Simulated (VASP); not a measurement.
# BN (P6_3mc) in VASP: further runs, part 2 of 2

VASP 6.6.1. Earlier steps stand in the parts before.

## 3. Single point, HSE06

The input, POSCAR:

```
BN
1.0
    2.5439500113      0.0000000000      0.0000000000
   -1.2719750056      2.2031253357      0.0000000000
    0.0000000000      0.0000000000      4.2078152881
B N
2 2
Direct
    0.3333333333      0.6666666667      0.0002034636
    0.6666666667      0.3333333333      0.5002034636
    0.3333333333      0.6666666667      0.3747965364
    0.6666666667      0.3333333333      0.8747965364
```

The input, INCAR.step1:

```
SYSTEM = BN
ALGO     = Normal         ! electronic algorithm
EDIFF    = 1E-5           ! SCF threshold, eV
ENCUT    = 520            ! plane-wave cutoff, eV
GGA      = PE             ! functional
GGA_COMPAT= .False.      
ISIF     = 2              ! what is computed and relaxed
ISMEAR   = 0              ! smearing method
LASPH    = .True.         ! aspherical terms in the spheres
LCHARG   = .False.        ! write CHGCAR
LREAL    = .False.        ! projectors in reciprocal space
LWAVE    = .True.         ! write WAVECAR
NBANDS   = 16             ! bands
NELM     = 120            ! most SCF steps
PREC     = Accurate       ! precision mode
SIGMA    = 0.01           ! smearing width, eV
```

The input, INCAR.step2:

```
SYSTEM = BN
ALGO     = Normal         ! electronic algorithm
EDIFF    = 1E-6           ! SCF threshold, eV
ENCUT    = 520            ! plane-wave cutoff, eV
GGA      = PE             ! functional
GGA_COMPAT= .False.      
HFSCREEN = 0.2079         ! screening, 1/A
ISIF     = 2              ! what is computed and relaxed
ISMEAR   = 0              ! smearing method
ISTART   = 1            
LASPH    = .True.         ! aspherical terms in the spheres
LCHARG   = .False.        ! write CHGCAR
LHFCALC  = .True.         ! exact exchange
LREAL    = .False.        ! projectors in reciprocal space
LWAVE    = .False.        ! write WAVECAR
NBANDS   = 16             ! bands
NELM     = 120            ! most SCF steps
PREC     = Accurate       ! precision mode
PRECFOCK = Normal       
SIGMA    = 0.01           ! smearing width, eV
```

The input, KPOINTS:

```
k-points
0
Gamma
  9 9 4
  0 0 0
```

Potentials or basis: VASP PAW PBE potentials, release 64 (B, N).

Run with:

```console
> cat potpaw_PBE.64/B/POTCAR potpaw_PBE.64/N/POTCAR > POTCAR
> cp INCAR.step1 INCAR
> mpirun -np 1 vasp_std > vasp.out
> cp INCAR.step2 INCAR
> mpirun -np 1 vasp_std > vasp.out
```

Run time: 53 min. Hardware: 1 thread of Intel Xeon Platinum 8259CL at 2.50GHz (Skylake/Cascade Lake), shared host; peak memory 0.25 GiB.

Results (log left out):

* Free energy: -40.5812 eV
* Pressure: -4.0 GPa
* Largest force: 0.009 eV/Å
* Band gap on the k mesh: 6.51 eV (least direct gap 9.94 eV)

Forces on the atoms (eV/Å):
```
B    0.000  0.000 -0.009
B    0.000  0.000 -0.009
N    0.000  0.000  0.009
N    0.000  0.000  0.009
```

Stress tensor (GPa, compression positive):
```
-3.76  0.00  0.00
 0.00 -3.76  0.00
 0.00  0.00 -4.36
```

Levels at points of the mesh, in eV from the valence-band top:
```csv
k point,band 6,band 7,band 8,band 9,band 10,band 11
"(0.00, 0.00, 0.00)",-0.27,0.00,0.00,10.08,10.08,10.34
"(0.00, 0.00, 0.50)",-1.27,-1.27,-1.27,11.22,11.22,11.73
```

Caveat: the cell stands under tension; the structure was generated, so it needn't be the stable form of BN; the PAW data sets were made with another functional, which shifts forces and pressure a little.

## 4. Relaxation of cell and atoms, HSE06

POSCAR is that of step 3.

The input, INCAR.step1:

```
SYSTEM = BN
ALGO = Normal ; EDIFF = 1E-5
EDIFFG = -0.005 ; ENCUT = 600
GGA = PE ; GGA_COMPAT = .FALSE.
IBRION = 2 ; ISIF = 3
ISMEAR = -1 ; KPAR = 4
LASPH = .TRUE. ; LCHARG = .FALSE.
LREAL = .FALSE. ; LWAVE = .TRUE.
NBANDS = 16 ; NELM = 120
NELMIN = 4 ; NSW = 100
PREC = Accurate ; SIGMA = 0.02
```

The input, INCAR.step2:

```
SYSTEM = BN
ALGO = Normal ; EDIFF = 1E-7
EDIFFG = -0.005 ; ENCUT = 600
GGA = PE ; GGA_COMPAT = .FALSE.
HFSCREEN = 0.2079 ; IBRION = 2
ISIF = 3 ; ISMEAR = -1
ISTART = 1 ; KPAR = 4
LASPH = .TRUE. ; LCHARG = .FALSE.
LHFCALC = .TRUE. ; LREAL = .FALSE.
LWAVE = .FALSE. ; NELM = 120
NELMIN = 4 ; NSW = 80
PREC = Accurate ; PRECFOCK = Normal
SIGMA = 0.02
```

The input, KPOINTS:

```
k-points
0
G
  9 9 4
  0 0 0
```

Potentials or basis: VASP PAW PBE potentials, release 64 (B, N).

Run with:

```console
> cat potpaw_PBE.64/B/POTCAR potpaw_PBE.64/N/POTCAR > POTCAR
> cp INCAR.step1 INCAR
> mpirun -np 4 vasp_std > vasp.out
> cp INCAR.step2 INCAR
> mpirun -np 4 vasp_std > vasp.out
```

OUTCAR:

```text
SYSTEM = BN
   EDIFF = 1E-7
   EDIFFG = -0.005
   ENCUT = 600
   GGA = PE
   HFSCREEN = 0.2079
   IBRION = 2
   ISIF = 3
   ISMEAR = -1
   ISTART = 1
   LASPH = .TRUE.
   LHFCALC = .TRUE.
   LREAL = .FALSE.
   NELM = 120
   NELMIN = 4
   NSW = 80
   PREC = Accurate
   PRECFOCK = Normal

 ion  position               nearest neighbor table
   1  0.333  0.667  0.000-   4 1.56   4 1.56   4 1.56   3 1.58
   2  0.667  0.333  0.500-   3 1.56   3 1.56   3 1.56   4 1.58
   3  0.333  0.667  0.375-   2 1.56   2 1.56   2 1.56   1 1.58
   4  0.667  0.333  0.875-   1 1.56   1 1.56   1 1.56   2 1.58

  LATTYP: Found a hexagonal cell.
 ALAT       =     2.5439500113
 C/A-ratio  =     1.6540479449

  Lattice vectors:

 A1 = (   2.5439500113,   0.0000000000,   0.0000000000)
 A2 = (  -1.2719750056,   2.2031253357,   0.0000000000)
 A3 = (   0.0000000000,   0.0000000000,   4.2078152881)

Analysis of symmetry for initial positions (statically):
=====================================================================
 Subroutine PRICEL returns:
 Original cell was already a primitive cell.

 Routine SETGRP: Setting up the symmetry group for a
 hexagonal supercell.

[... 368 lines left out ...]
--------------------------------------- Ionic step        6  -------------------------------------------

 number of electron      16.0000003 magnetization

 Free energy of the ion-electron system (eV)
  ---------------------------------------------------
  ext. energy  EPLUGINS =         0.00000000
  ---------------------------------------------------
  free energy    TOTEN  =       -40.58871510 eV

  energy without entropy =      -40.58871510  energy(sigma->0) =      -40.58871510

 E-fermi :   7.3596     XC(G=0): -10.5251

 val. band max:        6.8590138522   @ k =   0.0000   0.0000   0.0000
 cond. band min:      13.3577028802   @ k =   0.3333   0.3333   0.0000
 fundamental gap:      6.4986890279
 Fermi energy:         7.3595620016

 k-point     1 :       0.0000    0.0000    0.0000
  band No.  band energies     occupation
      1     -15.5782      2.00000
      2     -11.0612      2.00000
      3      -5.1291      2.00000
      4       4.5296      2.00000
      5       4.5296      2.00000
      6       6.5901      2.00000
      7       6.8590      2.00000
      8       6.8590      2.00000
      9      16.9843      0.00000
     10      16.9843      0.00000
     11      17.2807      0.00000
     12      18.2204      0.00000
[... 331 lines left out ...]
 k-point    24 :       0.3333    0.3333    0.2500
  band No.  band energies     occupation
      1      -9.7313      2.00000
      2      -9.7313      2.00000
      3      -2.7975      2.00000
      4      -2.2144      2.00000
      5      -2.2144      2.00000
      6       0.0229      2.00000
      7       2.4322      2.00000
      8       2.4322      2.00000
      9      15.0480      0.00000
     10      19.6993      0.00000
     11      19.6993      0.00000
     12      21.9184      0.00000

 [... further k-points ...]

------------------------ aborting loop because EDIFF is reached ----------------------------------------

  FORCE on cell =-STRESS in cart. coord.  units (eV):
  Direction    XX          YY          ZZ          XY          YZ          ZX
  --------------------------------------------------------------------------------------
  -------------------------------------------------------------------------------------
  Total       -0.0004938     -0.0004938      0.0025143     -0.0000000      0.0000000     -0.0000000
  in kB       -0.0338921     -0.0338921      0.1725663     -0.0000000      0.0000000     -0.0000000
  external PRESSURE =       0.0349274 kB  Pullay stress =       0.0000000 kB
[... 19 lines left out ...]
  FREE ENERGIE OF THE ION-ELECTRON SYSTEM (eV)
  ---------------------------------------------------
  free  energy   TOTEN  =       -40.5887151014 eV

  energy  without entropy=      -40.5887151014  energy(sigma->0) =      -40.58871510

 reached required accuracy - stopping structural energy minimisation
```

OUTCAR.step1:

```text
SYSTEM = BN
   EDIFF = 1E-5
   EDIFFG = -0.005
   ENCUT = 600
   GGA = PE
   IBRION = 2
   ISIF = 3
   ISMEAR = -1
   LASPH = .TRUE.
[... 872 lines left out ...]
  -------------------------------------------------------------------------------------
  Total       -0.0108218     -0.0108218     -0.0139194     -0.0000000      0.0000000     -0.0000000
  in kB       -0.7261410     -0.7261410     -0.9339958     -0.0000000      0.0000000     -0.0000000
  external PRESSURE =      -0.7954259 kB  Pullay stress =       0.0000000 kB
[... 19 lines left out ...]
  FREE ENERGIE OF THE ION-ELECTRON SYSTEM (eV)
  ---------------------------------------------------
  free  energy   TOTEN  =       -34.8389603344 eV

  energy  without entropy=      -34.8389603344  energy(sigma->0) =      -34.83896033

 reached required accuracy - stopping structural energy minimisation
```

Wall time 34 min (4 MPI ranks of Intel Xeon 6975P-C (Granite Rapids), shared host); peak memory 0.24 GiB.

Results:

| Item | Value |
| --- | --- |
| Free energy | -40.5887 eV |
| Relaxed volume | 5.84 Å³/atom |
| Relaxed cell | a = 2.536 Å, b = 2.536 Å, c = 4.192 Å, α = 90.00°, β = 90.00°, γ = 120.00° |
| Space group after relaxing (to 0.1 Å) | P6_3mc (No. 186) |
| Energy gained by relaxing | 0.8 meV/atom |
| Ionic steps | 6 |
| Pressure after relaxing | 0.0 GPa |
| Band gap on the k mesh | 6.50 eV (least direct gap 10.00 eV) |

The path:
| step | energy change (eV) | largest force (eV/Å) | pressure (GPa) | volume (Å³) |
| --- | --- | --- | --- | --- |
| 1 | 0.0000 | 0.0088 | -4.05 | 23.58 |
| 2 | 0.0009 | 0.0281 | 4.76 | 23.08 |
| 3 | -0.0031 | 0.0084 | -0.01 | 23.35 |
| 4 | -0.0031 | 0.0088 | 0.07 | 23.34 |
| 5 | -0.0031 | 0.0107 | -0.07 | 23.35 |
| 6 | -0.0031 | 0.0006 | 0.00 | 23.34 |

Final structure:
```xyz
4
Lattice="2.5358 0.0000 0.0000 -1.2679 2.1960 0.0000 0.0000 0.0000 4.1921" Properties=species:S:1:pos:R:3 pbc="T T T"
B     0.0000    1.4640    0.0008
B     1.2679    0.7320    2.0969
N     0.0000    1.4640    1.5712
N     1.2679    0.7320    3.6672
```

Levels at points of the mesh, in eV from the valence-band top:
| k point | band 5 | band 6 | band 7 | band 8 | band 9 | band 10 | band 11 | band 12 |
| --- | --- | --- | --- | --- | --- | --- | --- | --- |
| (0.00, 0.00, 0.00) | -2.33 | -0.27 | 0.00 | 0.00 | 10.13 | 10.13 | 10.42 | 11.36 |
| (0.00, 0.00, 0.50) | -1.29 | -1.29 | -1.29 | -1.29 | 11.32 | 11.32 | 11.79 | 11.79 |

Caveat: the structure was generated, so it needn't be the stable form of BN; the PAW data sets were made with another functional, which shifts forces and pressure a little. A k mesh can miss the band edges.

## 5. Overview

| task | level | potentials or basis | cell | k mesh | cutoff (eV) | smearing | grid for exact exchange (PRECFOCK) | share of exact exchange | screening parameter | gap on the mesh (eV) | pressure (GPa) |
| --- | --- | --- | --- | --- | --- | --- | --- | --- | --- | --- | --- |
| single point | r2SCAN | VASP PAW PBE potentials, release 64 (B_h, N_h) | as given | 12 × 12 × 6 | 1460 | gaussian 0.01 eV | - | - | - | 5.74 | -0.5 |
| single point | HSE06 | VASP PAW PBE potentials, release 64 (B, N) | as given | 9 × 9 × 4 | 520 | gaussian 0.01 eV | Normal | 0.25 | 0.2079 1/Å | 6.51 | -4.0 |
| relaxation of cell and atoms | HSE06 | VASP PAW PBE potentials, release 64 (B, N) | relaxed | 9 × 9 × 4 | 600 | fermi-dirac 0.02 eV | Normal | 0.25 | 0.2079 1/Å | 6.50 | 0.0 |

Alike in all rows: no spin polarisation.

Caveats: the structure was generated, so it needn't be the stable form of BN; the PAW data sets were made with another functional, which shifts forces and pressure a little; the cell stands under tension (at least some runs).

Absolute energies hang on the potentials; compare differences alone.
